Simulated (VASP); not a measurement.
Here is a VASP 6.6.1 calculation.

The input INCAR:

```
SYSTEM = Ni
ALGO     = Normal         ! electronic algorithm
EDIFF    = 1E-6           ! SCF threshold, eV
ENCUT    = 590            ! plane-wave cutoff, eV
GGA      = PS             ! functional
GGA_COMPAT= .FALSE.      
ISIF     = 2              ! what is computed and relaxed
ISMEAR   = -1             ! smearing method
LASPH    = .TRUE.         ! aspherical terms in the spheres
LCHARG   = .FALSE.        ! write CHGCAR
LREAL    = .FALSE.        ! projectors in reciprocal space
LWAVE    = .FALSE.        ! write WAVECAR
NBANDS   = 25             ! bands
NELM     = 120            ! most SCF steps
PREC     = Accurate       ! precision mode
SIGMA    = 0.1            ! smearing width, eV
```

The input KPOINTS:

```
k-points
0
G
  17 17 17
  0 0 0
```

The input POSCAR:

```
Ni
1.0
   -2.7674310000      2.7674310000      2.7674310000
    1.3837150000     -1.3837150000      1.3837150000
    1.3837150000      1.3837150000     -1.3837150000
Ni
2
Direct
    0.0000000000      0.0000000000      0.0000000000
    0.5000000000      0.0000000000      0.0000000000
```

Potentials or basis: VASP PAW PBE potentials, release 64 (Ni_sv_GW).

Run with:

```sh
$ cat potpaw_PBE.64/Ni_sv_GW/POTCAR > POTCAR
$ mpirun -np 1 vasp_std > vasp.out
```

Q: Predict the band gap on the k mesh.

A: Zero (bands 18 and 19 overlap by 0.92 eV).

Q: What does it give for the pressure?

A: -7.6 GPa.

Caveat: the cell stands under tension; the PAW data sets were made with another functional, which shifts forces and pressure a little; the run has no spin polarisation. Spin polarisation is off, so any magnetic state and its effect on volume and gap are missing.

The PBEsol single point behind this (2 atoms in its input) took 3.1 min of wall time on one MPI rank of Intel Xeon 6975P-C (Granite Rapids). The host was shared with other jobs, which can slow a run.
